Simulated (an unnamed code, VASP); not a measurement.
BeCd2S3 in VASP and in the unnamed code

```
CELL_PARAMETERS angstrom
1.74445 -12.03042 0.00000
1.74445 12.03042 0.00000
0.00000 0.00000 3.53571
ATOMIC_POSITIONS crystal
Be 0.00000 0.00000 0.00000
Cd 0.14450 0.85550 0.50000
Cd 0.85550 0.14450 0.50000
S 0.50000 0.50000 0.50000
S 0.33925 0.66075 0.00000
S 0.66075 0.33925 0.00000
```

Change from the starting cell: species swapped into the TlAg3Te2 type (Cmmm, No. 65).

Alike in both runs: functional PBE; k mesh 6 × 6 × 6; occupations gaussian, width 0.1 eV; no spin polarisation.

The unnamed code relaxed the structure, and its values are those at the end. VASP's run is a single point on that final structure, the one shown.

```csv
,VASP,unnamed code
version,VASP 6.6.1,unnamed code
potentials or method,"VASP PAW PBE potentials, release 64 (Be, Cd_sv_GW, S)","scalar-relativistic, plane waves, PAW"
plane-wave cutoff (eV),630,420
valence electrons in the cell,60,60
```

```csv
,VASP,unnamed code,unnamed code less VASP
gap on the k mesh at the Fermi level (eV),none,none,-
pressure (GPa),0.0,0.1,+0.11
```

A gap of «none» marks a metal or a gap that the smearing closes. The functional is the same, so the differences come from potentials, cutoffs and numerics.

Time and hardware:

|  | VASP | unnamed code |
| --- | --- | --- |
| wall time | not given | 61 s |
| run on | 1 core | 1 thread |
| processor | AMD EPYC 7571 | Intel Xeon at 2.5 GHz (Skylake/Cascade Lake) |
| launch command | `mpirun -np 1 vasp_std > vasp.out` | `dft run input.yaml --threads 1 --pin off --max-ram 2560MiB --backend cpu --events-out ev --progress --plain --runs-dir out` |

Each time is that of a single run on a host shared with other jobs, which can slow it. The unnamed code's time covers its whole relaxation, of 2 steps. The unnamed code was a development build. These times show the scale of the cost.
